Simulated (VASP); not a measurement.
Wanted: the native input for a VASP 6.6.1 run.

- Task: single point
- Functional: PBE
- Dispersion: D3(BJ)
- Potentials or basis: VASP PAW PBE potentials, release 64 (C, O)
- Cutoff: 520 eV
- k mesh: 6 × 6 × 1
- Occupations: gaussian, width 0.05 eV
- Spin: no spin polarisation
- Dipole correction: yes
- Further INCAR settings: LREAL = Auto; ALGO = Normal; EDIFF = 1e-07; NBANDS = 52

The structure of C17O lies in POSCAR:

```
C17O
1.0
    4.9298867130      0.0000000000      0.0000000000
   -0.0081547558      4.4132984516      0.0000000000
    0.0000000000      0.0000000000     23.6650337471
C O
17 1
Direct
    0.3745684085      0.7405378974      0.1690257467
    0.8745684085      0.7405378974      0.1690257467
    0.1243974091      0.6365956441      0.1920114160
    0.6243974091      0.6365956441      0.1920114160
    0.1240513173      0.4291046681      0.2380452569
    0.6240513173      0.4291046681      0.2380452569
    0.3738803179      0.3251624149      0.2610309261
    0.8738803179      0.3251624149      0.2610309261
    0.3735338584      0.1126520408      0.3070664644
    0.8735338584      0.1126520408      0.3070664644
    0.1233638388      0.0072945126      0.3289983678
    0.6233638388      0.0072945126      0.3289983678
    0.1229920122      0.7810454900      0.3748118563
    0.6229920122      0.7810454900      0.3748118563
    0.3728273188      0.6826774530      0.3936201337
    0.8728273188      0.6826774530      0.3936201337
    0.4978273188      0.9326774530      0.5563074149
    0.4978273188      0.9326774530      0.5077125127
```

One way to write it, as run:

INCAR

```
PREC = Accurate
ENCUT = 520
EDIFF = 1E-7
ISMEAR = 0
SIGMA = 0.05
LREAL = Auto
LASPH = T
NELM = 100
ALGO = Normal
ISIF = 2
LWAVE = F
LCHARG = F
LDIPOL = T
IDIPOL = 3
DIPOL = 0.5 0.5 0.311
GGA = PE
IVDW = 12
NBANDS = 52
```

KPOINTS

```
regular mesh
0
Gamma
  6 6 1
```

Potentials or basis: VASP PAW PBE potentials, release 64 (C, O).

The run is started by

```console
$ cat potpaw_PBE.64/C/POTCAR potpaw_PBE.64/O/POTCAR > POTCAR
$ mpirun -np 1 vasp_std > vasp.out
```

Results of the run:

The largest force is 2.960 eV/Å. The band gap on the k mesh is zero (bands 37 and 38 overlap by 0.03 eV) and the dispersion energy per atom is -0.109 eV.

Run time: 24 min on 1 thread of Intel(R) Xeon(R) Platinum 8259CL CPU @ 2.50GHz (Skylake/Cascade Lake), on a shared host, peak memory 0.71 GiB.
